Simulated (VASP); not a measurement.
# Ti: single point with PBE

The system is Ti.

```
Ti
1.0
     4.58036    0.00000    0.00000
    -2.29018    3.96671    0.00000
     0.00000    0.00000    2.83046
Ti
3
Direct
  0.00000 0.00000 0.00000
  0.33333 0.66667 0.50000
  0.66667 0.33333 0.50000
```

This isn't the form of Ti at room conditions, which is hcp.

```
Program                : VASP 6.6.1
Task                   : single point
Functional             : PBE
Potentials or basis    : VASP PAW PBE potentials, release 64 (Ti_sv)
Cutoff                 : 520 eV
k mesh                 : 9 × 9 × 13
Occupations            : fermi-dirac, width 0.05 eV
Spin                   : collinear spin
Starting moments       : [1.0, 1.0, 1.0] μB
Dipole correction      : no
Further INCAR settings : ALGO = Normal; EDIFF = 1e-06; NBANDS = 29
```

```yaml
Pressure: -0.2 GPa
Band_gap_on_the_k_mesh: zero (filled and empty bands overlap)
Net_moment: 0.00 μB per cell
Valence_electrons_inside_the_program's_atomic_spheres: Ti 10.19, 10.31 (each value once)
```

Stress tensor (GPa, compression positive):
```
-0.23  0.00  0.00
 0.00 -0.23  0.00
 0.00  0.00 -0.09
```

Levels at points of the mesh, in eV from the Fermi level:
Spin up:
| k point | band 15 | band 16 | band 17 | band 18 | band 19 | band 20 | band 21 | band 22 |
| --- | --- | --- | --- | --- | --- | --- | --- | --- |
| (0.00, 0.00, 0.00) | -0.70 | -0.70 | -0.61 | -0.61 | -0.03 | 0.68 | 1.30 | 1.30 |
Spin down:
```csv
k point,band 15,band 16,band 17,band 18,band 19,band 20,band 21,band 22
"(0.00, 0.00, 0.00)",-0.70,-0.70,-0.61,-0.61,-0.02,0.68,1.30,1.30
```

It took 110 s on 1 thread of Intel(R) Xeon(R) 6975P-C (Granite Rapids), on a shared host, peak memory 0.31 GiB.
